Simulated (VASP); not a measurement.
# B5H9 (I4mm) in VASP: settings compared

B5H9 is run at these levels: PBE, PBEsol, r2SCAN; tasks: electric field gradients.

All numbers are computed with VASP 6.6.1; they aren't measurements. Logs are shortened: lines on timing, memory, paths and dates and some standing lists are left out, and cuts for length are marked.

### Step 1. The cell of the first run

Symmetry: I4mm, No. 107, tetragonal system. Conventional cell: a = 7.246 Å, b = 7.246 Å, c = 5.310 Å, α = 90.00°, β = 90.00°, γ = 90.00°. B (site symmetry 4mm) has 1 H at 1.18 Å within 1.6 Å. Within 1.6 Å of B (site symmetry m) lie 3 H at 1.18 to 1.35 Å. Within 1.6 Å of H (site symmetry 4mm) lie 1 B at 1.18 Å. Within 1.6 Å of H (site symmetry m) lie 1 B at 1.18 Å. H (site symmetry m) has 2 B at 1.35 Å within 1.8 Å.

### Step 2. Electric field gradients, PBE

File INCAR:

```
SYSTEM = B5H9
PREC = Accurate ; ENCUT = 520
EDIFF = 1E-8 ; ISMEAR = -1
SIGMA = 0.05 ; LREAL = .False.
LASPH = .True. ; NELM = 100
ALGO = Fast ; ISIF = 2
LWAVE = .False. ; LCHARG = .False.
GGA = PE ; LEFG = .True.
NBANDS = 25
```

File KPOINTS:

```
regular mesh
0
Gamma
  7 7 7
  0 0 0
```

File POSCAR:

```
B5H9
1.0
   -3.6229682900      3.6229682900      2.6550364400
    3.6229682900     -3.6229682900      2.6550364400
    3.6229682900      3.6229682900     -2.6550364400
B H
5 9
Direct
    0.2303706200      0.2303706200      0.0000000000
    0.1933508700      0.0189337500      0.1744171200
    0.8445166300      0.0189337500      0.8255828800
    0.0189337500      0.1933508700      0.1744171200
    0.0189337500      0.8445166300      0.8255828800
    0.4531173700      0.4531173700      0.0000000000
    0.3811923600      0.0446660000      0.3365263600
    0.7081396400      0.0446660000      0.6634736400
    0.0446660000      0.3811923600      0.3365263600
    0.0446660000      0.7081396400      0.6634736400
    0.9812044700      0.7183520300      0.0000000000
    0.7183520300      0.9812044700      0.0000000000
    0.7183520300      0.7183520300      0.7371475600
    0.9812044700      0.9812044700      0.2628524400
```

Potentials or basis: VASP PAW PBE potentials, release 64 (B, H).

Launch:

```console
> cat potpaw_PBE.64/B/POTCAR potpaw_PBE.64/H/POTCAR > POTCAR
> mpirun -np 1 vasp_std > vasp.out
```

OUTCAR:

```text
SYSTEM = B5H9
   PREC = Accurate
   ENCUT = 520
   EDIFF = 1E-8
   ISMEAR = -1
   LREAL = .False.
   LASPH = .True.
   NELM = 100
   ISIF = 2
   GGA = PE

 ion  position               nearest neighbor table
   1  0.230  0.230  0.000-   6 1.18   5 1.69   3 1.69   2 1.69   4 1.69
   2  0.193  0.019  0.174-   7 1.18  11 1.35  14 1.35   1 1.69   5 1.79   4 1.79
   3  0.845  0.019  0.826-   8 1.18  12 1.35  13 1.35   1 1.69   5 1.79   4 1.79
   4  0.019  0.193  0.174-   9 1.18  12 1.35  14 1.35   1 1.69   3 1.79   2 1.79
   5  0.019  0.845  0.826-  10 1.18  11 1.35  13 1.35   1 1.69   3 1.79   2 1.79
   6  0.453  0.453  0.000-   1 1.18
   7  0.381  0.045  0.337-   2 1.18
   8  0.708  0.045  0.663-   3 1.18
   9  0.045  0.381  0.337-   4 1.18
  10  0.045  0.708  0.663-   5 1.18
  11  0.981  0.718  0.000-   2 1.35   5 1.35
  12  0.718  0.981  0.000-   3 1.35   4 1.35
  13  0.718  0.718  0.737-   3 1.35   5 1.35
  14  0.981  0.981  0.263-   2 1.35   4 1.35

  LATTYP: Found a body centered tetragonal cell.
 ALAT       =     7.2459365800
 C/A-ratio  =     0.7328345786

  Lattice vectors:

 A1 = (  -3.6229682900,   3.6229682900,   2.6550364400)
 A2 = (   3.6229682900,  -3.6229682900,   2.6550364400)
 A3 = (   3.6229682900,   3.6229682900,  -2.6550364400)

Analysis of symmetry for initial positions (statically):
=====================================================================
 Subroutine PRICEL returns:
 Original cell was already a primitive cell.

 Routine SETGRP: Setting up the symmetry group for a
 body centered tetragonal supercell.

 Subroutine GETGRP returns: Found  8 space group operations
 (whereof  8 operations were pure point group operations)
 out of a pool of 16 trial point group operations.

The static configuration has the point symmetry C_4v.

Analysis of symmetry for dynamics (positions and initial velocities):
=====================================================================
 Subroutine PRICEL returns:
 Original cell was already a primitive cell.

 Routine SETGRP: Setting up the symmetry group for a
 body centered tetragonal supercell.

 Subroutine GETGRP returns: Found  8 space group operations
 (whereof  8 operations were pure point group operations)
 out of a pool of 16 trial point group operations.

The dynamic configuration has the point symmetry C_4v.

 Subroutine INISYM returns: Found  8 space group operations
 (whereof  8 operations are pure point group operations),
 and found     1 'primitive' translations

----------------------------------------------------------------------------------------

                                     Primitive cell

  volume of cell :     139.3990

  direct lattice vectors                    reciprocal lattice vectors
    -3.622968290  3.622968290  2.655036440     0.000000000  0.138008384  0.188321332
     3.622968290 -3.622968290  2.655036440     0.138008384  0.000000000  0.188321332
     3.622968290  3.622968290 -2.655036440     0.138008384  0.138008384  0.000000000

  length of vectors
     5.770703333  5.770703333  5.770703333     0.233476419  0.233476419  0.195173329

  position of ions in fractional coordinates (direct lattice)
     0.230370620  0.230370620  0.000000000
     0.193350870  0.018933750  0.174417120
     0.844516630  0.018933750  0.825582880
     0.018933750  0.193350870  0.174417120
     0.018933750  0.844516630  0.825582880
     0.453117370  0.453117370  0.000000000
     0.381192360  0.044666000  0.336526360
     0.708139640  0.044666000  0.663473640
     0.044666000  0.381192360  0.336526360
     0.044666000  0.708139640  0.663473640
     0.981204470  0.718352030  0.000000000
     0.718352030  0.981204470  0.000000000
     0.718352030  0.718352030  0.737147560
     0.981204470  0.981204470  0.262852440

  ion indices of the primitive-cell ions
   primitive index   ion index
                 1           1
                 2           2
                 3           3
                 4           4
                 5           5
                 6           6
                 7           7
                 8           8
                 9           9
                10          10
                11          11
                12          12
                13          13
                14          14

[... 77 lines left out ...]
   ISIF   =      2    stress and relaxation
   ISYM   =      2    0-nonsym 1-usesym 2-fastsym
   POTIM  = 0.5000    time-step for ionic-motion
   TEBEG  =    0.0;   TEEND  =   0.0 temperature during run
   PSTRESS=    0.0 pullay stress
   NELECT =      24.0000    total number of electrons
   NUPDOWN=      -1.0000    fix difference up-down
   EMIN   =  10.00;   EMAX   =-10.00  energy-range for DOS
   EFERMI =   0.00;   METHOD = LEGACY
   ISMEAR =    -1;   SIGMA  =   0.05  broadening in eV -4-tet -1-fermi 0-gaus
   EFERMI_NEDOS =   21; number of points for ismear=-14 and -15
   IALGO  =     68    algorithm
   IMIX   =      4    mixing-type and parameters
     AMIX     =   0.40;   BMIX     =  1.00
     AMIX_MAG =   1.60;   BMIX_MAG =  1.00
  volume/ion in A,a.u.               =       9.96        67.19
  Fermi-wavevector in a.u.,A,eV,Ry     =   0.910735  1.721040 11.285194  0.829438
  Thomas-Fermi vector in A             =   2.034932
   LORBIT       =      0    0 simple, 1 ext, 2 COOP (PROOUT), +10 PAW based schemes
   GGA     = PE    functional components
   LHFCALC =     F    Hartree Fock is set to
   AEXX    =    0.0000 exact exchange contribution
   IVDW    =     0    specifies the selected vdW correction
   LEPSILON=     F    determine dielectric tensor
   LRPA    =     F    only Hartree local field effects (RPA)
 non-spin polarized calculation
 RMM-DIIS sequential band-by-band and
  energy-cutoff  :      520.00
  volume of cell :      139.40
 maximum number of plane-waves:      3778
 NGX is ok and might be reduce to    48
   NGX = 21   NGY = 21   NGZ = 21

 number of electron      23.9999999 magnetization

 Free energy of the ion-electron system (eV)
  ---------------------------------------------------
  ext. energy  EPLUGINS =         0.00000000
  ---------------------------------------------------
  free energy    TOTEN  =       -64.72756377 eV

  energy without entropy =      -64.72756377  energy(sigma->0) =      -64.72756377

 E-fermi :  -2.2155     XC(G=0):  -7.0382

 val. band max:       -3.3796122630   @ k =  -0.4286   0.4286   0.4286
 cond. band min:       2.3446997596   @ k =   0.0000   0.0000   0.0000
 fundamental gap:      5.7243120226
 Fermi energy:        -2.2154965744

 k-point     1 :       0.0000    0.0000    0.0000
  band No.  band energies     occupation
      1     -15.2993      2.00000
      2     -10.4457      2.00000
      3     -10.4457      2.00000
      4      -8.6436      2.00000
      5      -7.1878      2.00000
      6      -7.0144      2.00000
[... 637 lines left out ...]
     23       7.1886      0.00000
     24       8.2828      0.00000

 [... further k-points ...]

 [bands above 24 left out]

------------------------ aborting loop because EDIFF is reached ----------------------------------------

  FORCE on cell =-STRESS in cart. coord.  units (eV):
  Direction    XX          YY          ZZ          XY          YZ          ZX
  --------------------------------------------------------------------------------------
  -------------------------------------------------------------------------------------
  Total        0.8010697      0.8010697      1.0178266      0.0000000      0.0000000      0.0000000
  in kB        9.2070682      9.2070682     11.6983559      0.0000000      0.0000000      0.0000000
  external PRESSURE =      10.0374975 kB  Pullay stress =       0.0000000 kB

 VOLUME and BASIS-vectors are now :
 -----------------------------------------------------------------------------
  energy-cutoff  :      520.00
  volume of cell :      139.40
      direct lattice vectors                 reciprocal lattice vectors
    -3.622968290  3.622968290  2.655036440     0.000000000  0.138008384  0.188321332
     3.622968290 -3.622968290  2.655036440     0.138008384  0.000000000  0.188321332
     3.622968290  3.622968290 -2.655036440     0.138008384  0.138008384  0.000000000

 POSITION                                       TOTAL-FORCE (eV/Angst)
 -----------------------------------------------------------------------------------
      0.00000      0.00000      1.22328        -0.000000     -0.000000      0.014372
      0.00000      1.26382      0.10054        -0.000000     -0.168916      0.032253
      0.00000      5.98212      0.10054        -0.000000      0.168916      0.032253
      1.26382      0.00000      0.10054        -0.168916      0.000000      0.032253
      5.98212      0.00000      0.10054         0.168916     -0.000000      0.032253
      0.00000      0.00000      2.40609        -0.000000     -0.000000      0.128547
      0.00000      2.43845      0.23718         0.000000      0.154803      0.012040
      0.00000      4.80749      0.23718        -0.000000     -0.154803      0.012040
      2.43845      0.00000      0.23718         0.154803      0.000000      0.012040
      4.80749      0.00000      0.23718        -0.154803     -0.000000      0.012040
     -0.95231      0.95231      4.51238        -0.038531      0.038531     -0.080023
      0.95231     -0.95231      4.51238         0.038531     -0.038531     -0.080023
      2.67066      2.67066      1.85735        -0.038531     -0.038531     -0.080023
      0.95231      0.95231      4.51238         0.038531      0.038531     -0.080023
 -----------------------------------------------------------------------------------
    total drift:                                0.000000      0.000000      0.000116

  FREE ENERGIE OF THE ION-ELECTRON SYSTEM (eV)
  ---------------------------------------------------
  free  energy   TOTEN  =       -64.7275637740 eV

  energy  without entropy=      -64.7275637740  energy(sigma->0) =      -64.72756377

 Electric field gradients (V/A^2)
---------------------------------------------------------------------
 ion       V_xx      V_yy      V_zz      V_xy      V_xz      V_yz
---------------------------------------------------------------------
   1       4.204     4.204    -8.409     0.000     0.000     0.000
   2      16.153   -20.499     4.347     0.000     0.000     7.337
   3      16.153   -20.499     4.347     0.000     0.000    -7.337
   4     -20.499    16.153     4.347     0.000     7.337     0.000
   5     -20.499    16.153     4.347     0.000    -7.337     0.000
   6     -10.819   -10.819    21.638    -0.001     0.000     0.000
   7      -9.771    20.186   -10.414    -0.000     0.000     3.727
   8      -9.771    20.186   -10.415    -0.000    -0.000    -3.727
   9      20.186    -9.771   -10.414    -0.000     3.727     0.000
  10      20.186    -9.771   -10.415    -0.000    -3.727    -0.000
  11      -0.841    -0.841     1.681     5.539     4.390    -4.391
  12      -0.841    -0.841     1.681     5.539    -4.391     4.390
  13      -0.840    -0.840     1.681    -5.541     4.390     4.390
  14      -0.841    -0.841     1.681    -5.541    -4.391    -4.391
---------------------------------------------------------------------

 Electric field gradients after diagonalization (V/A^2)
 (convention: |V_zz| > |V_xx| > |V_yy|)
----------------------------------------------------------------------
 ion       V_xx      V_yy      V_zz     asymmetry (V_yy - V_xx)/ V_zz
----------------------------------------------------------------------
   1       4.204     4.204    -8.409       0.000
   2      16.153     6.352   -22.504       0.436
   3      16.153     6.352   -22.504       0.436
   4      16.153     6.352   -22.504       0.436
   5      16.153     6.352   -22.504       0.436
   6     -10.819   -10.818    21.638       0.000
   7     -10.862    -9.771    20.633       0.053
   8     -10.862    -9.771    20.633       0.053
   9     -10.862    -9.771    20.633       0.053
  10     -10.862    -9.771    20.633       0.053
  11       5.053     4.699    -9.752       0.036
  12       5.053     4.699    -9.752       0.036
  13       5.052     4.700    -9.752       0.036
  14       5.054     4.700    -9.754       0.036
----------------------------------------------------------------------

           NMR quadrupolar parameters

 Cq : quadrupolar parameter    Cq=e*Q*V_zz/h
 eta: asymmetry parameters     (V_yy - V_xx)/ V_zz
 Q  : nuclear electric quadrupole moment in mb (millibarn)
----------------------------------------------------------------------
 ion       Cq(MHz)       eta       Q (mb)
----------------------------------------------------------------------
   1      -0.020       0.000       1.000
   2      -0.054       0.436       1.000
   3      -0.054       0.436       1.000
   4      -0.054       0.436       1.000
   5      -0.054       0.436       1.000
   6       0.052       0.000       1.000
   7       0.050       0.053       1.000
   8       0.050       0.053       1.000
   9       0.050       0.053       1.000
  10       0.050       0.053       1.000
  11      -0.024       0.036       1.000
  12      -0.024       0.036       1.000
  13      -0.024       0.036       1.000
  14      -0.024       0.036       1.000
----------------------------------------------------------------------
```

Wall time 2.7 min (1 thread of Intel Xeon 6975P-C (Granite Rapids), shared host); peak memory 0.36 GiB.

What came out:

- Free energy: -64.7276 eV
- Pressure: 1.0 GPa
- Largest force: 0.172 eV/Å
- Band gap on the k mesh: 5.72 eV (least direct gap 5.91 eV)
- Largest electric field gradient by atom: B -8.4, -22.5 (each value once); H +21.6, +20.6, -9.8 (each value once) V/Å²

Forces in eV/Å, atoms in the order of the input:
```
B    0.000  0.000  0.014
B    0.000 -0.169  0.032
B    0.000  0.169  0.032
B   -0.169  0.000  0.032
B    0.169  0.000  0.032
H    0.000  0.000  0.129
H    0.000  0.155  0.012
H    0.000 -0.155  0.012
H    0.155  0.000  0.012
H   -0.155  0.000  0.012
H   -0.039  0.039 -0.080
H    0.039 -0.039 -0.080
H   -0.039 -0.039 -0.080
H    0.039  0.039 -0.080
```

Stress tensor (GPa, compression positive):
```
0.92 0.00 0.00
0.00 0.92 0.00
0.00 0.00 1.17
```

Levels at points of the mesh, in eV from the valence-band top:
| k point | band 8 | band 9 | band 10 | band 11 | band 12 | band 13 | band 14 | band 15 | band 16 | band 17 |
| --- | --- | --- | --- | --- | --- | --- | --- | --- | --- | --- |
| (0.00, 0.00, 0.00) | -1.76 | -1.46 | -1.46 | -0.19 | -0.19 | 5.72 | 6.80 | 6.80 | 7.03 | 8.57 |

Electric field gradients, principal values (V/Å²):
```csv
atom,least,middle,greatest (by size)
1 B,4.204,4.204,-8.409
2 B,6.352,16.153,-22.504
3 B,6.352,16.153,-22.504
4 B,6.352,16.153,-22.504
5 B,6.352,16.153,-22.504
6 H,-10.818,-10.819,21.638
7 H,-9.771,-10.862,20.633
8 H,-9.771,-10.862,20.633
9 H,-9.771,-10.862,20.633
10 H,-9.771,-10.862,20.633
11 H,4.699,5.053,-9.752
12 H,4.699,5.053,-9.752
13 H,4.700,5.052,-9.752
14 H,4.700,5.054,-9.754
```

Caveat: without QUAD_EFG the Cq values of the log hold for a quadrupole moment of 1 mb, not for the nuclei; an odd mesh through Γ misses points on the zone boundary, where band edges can lie.

(Part 1 of 2 ends here.)
